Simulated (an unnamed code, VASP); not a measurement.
## CsI in VASP and in the unnamed code

```xyz
2
Lattice="4.5667 0.0000 0.0000 0.0000 4.5667 0.0000 0.0000 0.0000 4.5667" Properties=species:S:1:pos:R:3 pbc="T T T"
Cs    0.0000    0.0000    0.0000
I     2.2833    2.2833    2.2833
```

Alike in both runs: functional b88 exchange, pbe correlation; k mesh 6 × 6 × 6; occupations fermi-dirac, width 0.05 eV; no spin polarisation.

```csv
,VASP,unnamed code
version,VASP 6.6.1,unnamed code
potentials or method,"VASP PAW PBE potentials, release 64 (Cs_sv, I)",unnamed-code PAW
plane-wave cutoff (eV),500,420
valence electrons in the cell,16,26
task,single point,band structure
```

VASP gave:

```
gap on the k mesh at the Fermi level (eV) : 3.95
least direct gap on the mesh (eV)         : 4.04
pressure (GPa)                            : 0.9
```

Task: Estimate the unnamed code's values.

Result: gap on the k mesh at the Fermi level (eV): 3.97; least direct gap on the mesh (eV): 4.05; pressure (GPa): 0.9.

VASP's potentials were made for PBE, not for b88 exchange, pbe correlation. VASP's potentials hold 16 valence electrons a cell and the unnamed code's 26, so a difference there can come from the potentials and not from the codes.

Neither program's run includes spin-orbit coupling.

Time and hardware:

|  | VASP | unnamed code |
| --- | --- | --- |
| wall time | not given | 3.5 s |
| run on | 1 core | 2 threads |
| processor | Intel Xeon Platinum 8259CL (Skylake/Cascade Lake) | Arm Neoverse V2 |
| launch command | `mpirun -np 1 vasp_std > vasp.out` | `dft run input.yaml --threads 2 --pin off --max-ram 5120MiB --backend cpu --events-out ev --progress --plain --runs-dir out` |

Each run was timed once on a shared host, so it is rough. A time includes anything else that the run computed. The unnamed code was a development build.
